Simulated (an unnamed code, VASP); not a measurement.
CuW2 in VASP and in the unnamed code

```
Cu W
1.0
     4.63646    0.00000    0.00000
    -2.31823    4.01529    0.00000
     0.00000    0.00000    2.61397
Cu W
1 2
Direct
  0.00000 0.00000 0.50000
  0.66667 0.33333 0.50000
  0.33333 0.66667 0.50000
```

Alike in both runs: functional PBE; k mesh 12 × 12 × 18; occupations gaussian, width 0.1 eV; no spin polarisation.

The unnamed code relaxed the structure, and its values are those at the end. VASP's run is a single point on that final structure, the one shown.

```csv
,VASP,unnamed code
version,VASP 6.6.1,unnamed code
potentials or method,"VASP PAW PBE potentials, release 64 (Cu, W_sv)","scalar-relativistic, plane waves, PAW"
plane-wave cutoff (eV),520,420
valence electrons in the cell,39,47
```

```csv
,VASP,unnamed code,unnamed code less VASP
gap on the k mesh at the Fermi level (eV),none,none,-
pressure (GPa),0.4,0.0,-0.47
```

A gap of «none» marks a metal or a gap that the smearing closes. VASP's potentials hold 39 valence electrons a cell and the unnamed code's 47, so a difference there can come from the potentials and not from the codes.

Spin-orbit coupling is off throughout.

Cost of the runs:

|  | VASP | unnamed code |
| --- | --- | --- |
| wall time | not given | 145 s |
| run on | 1 core | 1 thread |
| processor | Intel Xeon 8259CL | not recorded |
| launch command | `mpirun -np 1 vasp_std > vasp.out` | `dft run input.yaml --threads 1 --pin off --max-ram 2560MiB --backend cpu --events-out ev --progress --plain --runs-dir out` |

Each time is that of a single run on a host shared with other jobs, which can slow it. The unnamed code's time covers its whole relaxation, of 5 steps. The unnamed code was a development build.
